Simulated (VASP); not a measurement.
# K3Ge (Fm-3m) in VASP: further runs, part 2 of 2

VASP 6.6.1.

### Step 5. Single point, PBE, collinear spin

The input, INCAR:

```
PREC = Accurate
ENCUT = 500
EDIFF = 1E-6
ISMEAR = 1
SIGMA = 0.13605693122994
LREAL = F
LASPH = T
NELM = 200
ALGO = Normal
ISIF = 2
LWAVE = F
LCHARG = F
ISPIN = 2
MAGMOM = 0 0 0 0.69
LORBIT = 11
GGA = PE
NBANDS = 32
GGA_COMPAT = F
```

The input, KPOINTS:

```
regular mesh
0
Gamma
  1 1 1
```

The input, POSCAR:

```
K3Ge
1.0
    0.0000000000      4.3110110000      4.3110110000
    4.3110110000      0.0000000000      4.3110110000
    4.3110110000      4.3110110000      0.0000000000
K Ge
3 1
Direct
    0.2500000000      0.2500000000      0.2500000000
    0.7500000000      0.7500000000      0.7500000000
    0.5000000000      0.5000000000      0.5000000000
    0.0000000000      0.0000000000      0.0000000000
```

Potentials or basis: VASP PAW PBE potentials, release 64 (K_sv, Ge_d).

Command:

```sh
> cat potpaw_PBE.64/K_sv/POTCAR potpaw_PBE.64/Ge_d/POTCAR > POTCAR
> mpirun -np 1 vasp_gam > vasp.out
```

OUTCAR:

```text
PREC = Accurate
   ENCUT = 500
   EDIFF = 1E-6
   ISMEAR = 1
   LREAL = F
   LASPH = T
   NELM = 200
   ISIF = 2
   ISPIN = 2
   LORBIT = 11
   GGA = PE

 ion  position               nearest neighbor table
   1  0.250  0.250  0.250-   3 3.73   3 3.73   3 3.73   3 3.73
   2  0.750  0.750  0.750-   3 3.73   3 3.73   3 3.73   3 3.73
   3  0.500  0.500  0.500-   1 3.73   1 3.73   1 3.73   2 3.73   2 3.73   2 3.73   2 3.73   1 3.73

   4  0.000  0.000  0.000-

  LATTYP: Found a face centered cubic cell.
 ALAT       =     8.6220220000

  Lattice vectors:

 A1 = (   0.0000000000,   4.3110110000,   4.3110110000)
 A2 = (   4.3110110000,   0.0000000000,   4.3110110000)
 A3 = (   4.3110110000,   4.3110110000,   0.0000000000)

Analysis of symmetry for initial positions (statically):
[... 248 lines left out ...]
     32       7.4558      0.00000

------------------------ aborting loop because EDIFF is reached ----------------------------------------

  FORCE on cell =-STRESS in cart. coord.  units (eV):
  Direction    XX          YY          ZZ          XY          YZ          ZX
  --------------------------------------------------------------------------------------
  -------------------------------------------------------------------------------------
  Total        4.5661064      4.5661064      4.5661064      0.0000000      0.0000000     -0.0000000
  in kB       45.6550921     45.6550921     45.6550921      0.0000000      0.0000000     -0.0000000
  external PRESSURE =      45.6550921 kB  Pullay stress =       0.0000000 kB

 VOLUME and BASIS-vectors are now :
 -----------------------------------------------------------------------------
  energy-cutoff  :      500.00
  volume of cell :      160.24
      direct lattice vectors                 reciprocal lattice vectors
     0.000000000  4.311011000  4.311011000    -0.115982075  0.115982075  0.115982075
     4.311011000  0.000000000  4.311011000     0.115982075 -0.115982075  0.115982075
     4.311011000  4.311011000  0.000000000     0.115982075  0.115982075 -0.115982075

 POSITION                                       TOTAL-FORCE (eV/Angst)
 -----------------------------------------------------------------------------------
      2.15551      2.15551      2.15551        -0.000000     -0.000000     -0.000000
      6.46652      6.46652      6.46652         0.000000      0.000000      0.000000
      4.31101      4.31101      4.31101        -0.000000     -0.000000     -0.000000
      0.00000      0.00000      0.00000        -0.000000     -0.000000     -0.000000
 -----------------------------------------------------------------------------------
    total drift:                               -0.000000     -0.000000     -0.000000

  FREE ENERGIE OF THE ION-ELECTRON SYSTEM (eV)
  ---------------------------------------------------
  free  energy   TOTEN  =        -5.6374620266 eV

  energy  without entropy=       -5.6418716442  energy(sigma->0) =       -5.63893190

 total charge

# of ion       s       p       d       tot
------------------------------------------
    1        1.999   5.515   0.034   7.549
    2        1.999   5.515   0.034   7.549
    3        2.027   5.521   0.000   7.548
    4        1.381   0.886   9.953  12.220
--------------------------------------------------
tot          7.406  17.439  10.021  34.866

 magnetization (x)

# of ion       s       p       d       tot
------------------------------------------
    1       -0.001   0.006   0.034   0.039
    2       -0.001   0.006   0.034   0.039
    3       -0.003   0.018  -0.000   0.015
    4        0.007   0.886  -0.000   0.892
--------------------------------------------------
tot          0.002   0.917   0.067   0.986
```

OSZICAR:

```text
N       E                     dE             d eps       ncg     rms          rms(c)
DAV:   1     0.512469456079E+03    0.51247E+03   -0.18804E+04   160   0.199E+03
DAV:   2     0.551930242193E+02   -0.45728E+03   -0.43577E+03   168   0.704E+02
DAV:   3     0.777347926179E+00   -0.54416E+02   -0.53685E+02   160   0.142E+02
DAV:   4    -0.553801897358E+01   -0.63154E+01   -0.62729E+01   216   0.417E+01
DAV:   5    -0.566691407455E+01   -0.12890E+00   -0.12888E+00   168   0.649E+00    0.659E+00
DAV:   6    -0.526027827630E+01    0.40664E+00   -0.59591E+00   168   0.541E+00    0.373E+00
DAV:   7    -0.560208796184E+01   -0.34181E+00   -0.27120E-01   144   0.273E+00    0.166E+00
DAV:   8    -0.562602316635E+01   -0.23935E-01   -0.37582E-02   176   0.820E-01    0.104E+00
DAV:   9    -0.563450963198E+01   -0.84865E-02   -0.23791E-02   152   0.717E-01    0.423E-01
DAV:  10    -0.563697195406E+01   -0.24623E-02   -0.88422E-03   160   0.504E-01    0.145E-01
DAV:  11    -0.563742031603E+01   -0.44836E-03   -0.17977E-03   208   0.212E-01    0.676E-02
DAV:  12    -0.563743670233E+01   -0.16386E-04   -0.24950E-04   168   0.838E-02    0.310E-02
DAV:  13    -0.563745378935E+01   -0.17087E-04   -0.67891E-05   168   0.484E-02    0.144E-02
DAV:  14    -0.563746056671E+01   -0.67774E-05   -0.20857E-05   168   0.280E-02    0.724E-03
DAV:  15    -0.563746179283E+01   -0.12261E-05   -0.29925E-06   136   0.965E-03    0.359E-03
DAV:  16    -0.563746202656E+01   -0.23373E-06   -0.49400E-07   112   0.545E-03
   1 F= -.56374620E+01 E0= -.56389319E+01  d E =0.440962E-02  mag=     3.0039
```

Run time: 27 s. Hardware: 1 thread of AMD EPYC 7R13 (Zen 3), shared host; peak memory 0.34 GiB.

What came out:

```yaml
Free_energy: -5.6375 eV
Pressure: 4.6 GPa
Net_moment: 3.00 μB per cell
Site_moments: K +0.04, +0.01 (each value once); Ge +0.89 μB
Valence_electrons_inside_the_program's_atomic_spheres: K 7.55; Ge 12.22
```

Levels at points of the mesh, in eV from the Fermi level:
Spin up:
```tsv
k point	band 20	band 21	band 22	band 23	band 24	band 25
(0.00, 0.00, 0.00)	-0.97	-0.97	-0.32	2.20	2.20	2.95
```
Spin down:
```tsv
k point	band 17	band 18	band 19	band 20	band 21	band 22
(0.00, 0.00, 0.00)	-14.72	-6.36	-0.11	0.77	0.77	0.77
```

Caveat: the k points lie up to 1.26 Å⁻¹ apart, too coarse for converged energies, forces and pressures.

### Step 6. Single point, PBE, collinear spin

The input, INCAR:

```
PREC = Accurate
ENCUT = 500
EDIFF = 1E-6
ISMEAR = 0
SIGMA = 0.1
LREAL = False
LASPH = True
NELM = 200
ALGO = Normal
ISIF = 2
LWAVE = False
LCHARG = False
ISPIN = 2
MAGMOM = 0.05 0.05 0.02 0.87
LORBIT = 11
GGA = PE
ISYM = 0
NBANDS = 32
GGA_COMPAT = False
```

The input, KPOINTS:

```
Automatic mesh
0
Gamma
  1 1 5
```

POSCAR is that of step 5.

Potentials or basis: VASP PAW PBE potentials, release 64 (K_sv, Ge_d).

Command:

```sh
> cat potpaw_PBE.64/K_sv/POTCAR potpaw_PBE.64/Ge_d/POTCAR > POTCAR
> mpirun -np 1 vasp_std > vasp.out
```

Run time: 76 s. Hardware: 1 thread of Intel Xeon 8481C, shared host; peak memory 0.39 GiB.

It converged, with:

```
Free energy                                           : -6.4347 eV
Pressure                                              : 0.5 GPa
Net moment                                            : 1.40 μB per cell
Site moments                                          : K +0.02, +0.01 (each value once); Ge +0.40 μB
Valence electrons inside the program's atomic spheres : K 7.56, 7.55 (each value once); Ge 12.16
```

Stress tensor (GPa, compression positive):
```
 0.51  0.17 -0.17
 0.17  0.51 -0.17
-0.17 -0.17  0.51
```

Levels at points of the mesh, in eV from the Fermi level:
Spin up:
```
           k point  band 17  band 18  band 19  band 20  band 21  band 22  band 23  band 24  band 25  band 26
(0.00, 0.00, 0.00)   -15.17    -7.61    -0.78    -0.78    -0.51    -0.45     1.95     1.95     2.69     2.69
```
Spin down:
```
           k point  band 18  band 19  band 20  band 21  band 22  band 23
(0.00, 0.00, 0.00)    -6.91    -0.40    -0.12     0.11     0.12     2.14
```

Caveat: the k points lie up to 1.19 Å⁻¹ apart, too coarse for converged energies, forces and pressures.

### Step 7. The runs side by side

| spin | k mesh | smearing | gap on the mesh (eV) | pressure (GPa) | moment (μB) |
| --- | --- | --- | --- | --- | --- |
| off | 4 × 4 × 4 | methfessel-paxton 0.1 eV | none | 0.0 | - |
| collinear | 1 × 1 × 1 | gaussian 0.1 eV | - | 4.6 | 3.00 |
| collinear | 1 × 1 × 1 | methfessel-paxton 0.136057 eV | - | 4.6 | 3.00 |
| collinear | 1 × 1 × 5 | gaussian 0.1 eV | none | 0.5 | 1.40 |

Alike in all rows: task single point; level PBE; potentials or basis VASP PAW PBE potentials, release 64 (K_sv, Ge_d); cell as given; cutoff (eV) 500.

Caveats: some runs use coarse meshes.

Total energies depend on the potentials used, so only differences within one code and one set of settings carry meaning.
